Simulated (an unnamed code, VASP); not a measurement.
One calculation of LaPd3, two programs

Contents of POSCAR:

```
LaPd3
1.0
    4.2026620300      0.0000000000      0.0000000000
    0.0000000000      4.2026620300      0.0000000000
    0.0000000000      0.0000000000      4.2026620300
La Pd
1 3
Direct
    0.0000000000      0.0000000000      0.0000000000
    0.5000000000      0.0000000000      0.5000000000
    0.0000000000      0.5000000000      0.5000000000
    0.5000000000      0.5000000000      0.0000000000
```

Contents of INCAR.step1:

```
PREC     = Accurate       # precision mode
ENCUT    = 510            # plane-wave cutoff, eV
ISMEAR   = -1             # smearing method
SIGMA    = 0.05           # smearing width, eV
LREAL    = F              # projectors in reciprocal space
LASPH    = T              # aspherical terms in the spheres
NELM     = 200            # most SCF steps
NBANDS   = 40             # bands
GGA      = PE             # functional
ALGO     = Normal         # electronic algorithm
EDIFF    = 1E-5           # SCF threshold, eV
LWAVE    = T              # write WAVECAR
LCHARG   = F              # write CHGCAR
GGA_COMPAT= F            
LMAXMIX  = 6              # l up to which the mixer works
```

The input INCAR.step2:

```
PREC     = Accurate       # precision mode
ENCUT    = 510            # plane-wave cutoff, eV
EDIFF    = 1E-8           # SCF threshold, eV
ISMEAR   = -1             # smearing method
SIGMA    = 0.05           # smearing width, eV
LREAL    = F              # projectors in reciprocal space
LASPH    = T              # aspherical terms in the spheres
NELM     = 200            # most SCF steps
ALGO     = Normal         # electronic algorithm
ISIF     = 2              # what is computed and relaxed
LWAVE    = F              # write WAVECAR
LCHARG   = F              # write CHGCAR
METAGGA  = R2SCAN         # meta-GGA
LMIXTAU  = T            
LEFG     = T            
NBANDS   = 40             # bands
ISTART   = 1            
GGA_COMPAT= F            
LMAXMIX  = 6              # l up to which the mixer works
```

KPOINTS

```
Automatic mesh
0
Gamma
  8 8 8
```

Input for the unnamed code:

```yaml
crystal:
  lattice:
    - [4.20266203, 0.0, 0.0]
    - [0.0, 4.20266203, 0.0]
    - [0.0, 0.0, 4.20266203]
  atoms:
    - { symbol: La, position: [0.0, 0.0, 0.0] }
    - { symbol: Pd, position: [0.5, 0.0, 0.5] }
    - { symbol: Pd, position: [0.0, 0.5, 0.5] }
    - { symbol: Pd, position: [0.5, 0.5, 0.0] }
kpoints:
  mp_grid: { grid: [8, 8, 8] }
  band_path:
    path:
      - [0.0, 0.0, 0.0]
      - [0.0, 0.5, 0.0]
      - [0.5, 0.5, 0.0]
      - [0.0, 0.0, 0.0]
      - [0.5, 0.5, 0.5]
      - [0.0, 0.5, 0.0]
      - [0.5, 0.5, 0.5]
      - [0.5, 0.5, 0.0]
    npoints: 8
scf:
  occupations: { method: fermi_dirac, width: 0.05 }
hamiltonian:
  xc: r2scan
  pseudopotentials: { kind: paw }
output:
  forces: true
  stress: true
  eigenvalues: true
  efg: { contact_densities: true }
  populations: true
  bader: true
  dos: { projected: true, de: 0.2, e_range: [-14, 8] }
```

Alike in both runs: task electric field gradients; functional r2SCAN; k mesh 8 × 8 × 8; occupations fermi-dirac, width 0.05 eV; no spin polarisation.

```csv
,VASP,unnamed code
version,VASP 6.6.1,unnamed code
potentials or method,"VASP PAW PBE potentials, release 64 (La, Pd_sv_GW)","PAW with the unnamed code's default frozen-core files, scalar-relativistic"
plane-wave cutoff (eV),510,500
valence electrons in the cell,65,65
```

```csv
,VASP,unnamed code,unnamed code less VASP
size of Vzz on the site where it differs most (V/Å²),122.3,128.8,+6.50
```

VASP's potentials were made for PBE, not for r2SCAN. With one functional, cell and mesh, what is left measures potentials, basis and numerics.

Spin-orbit coupling is off throughout.
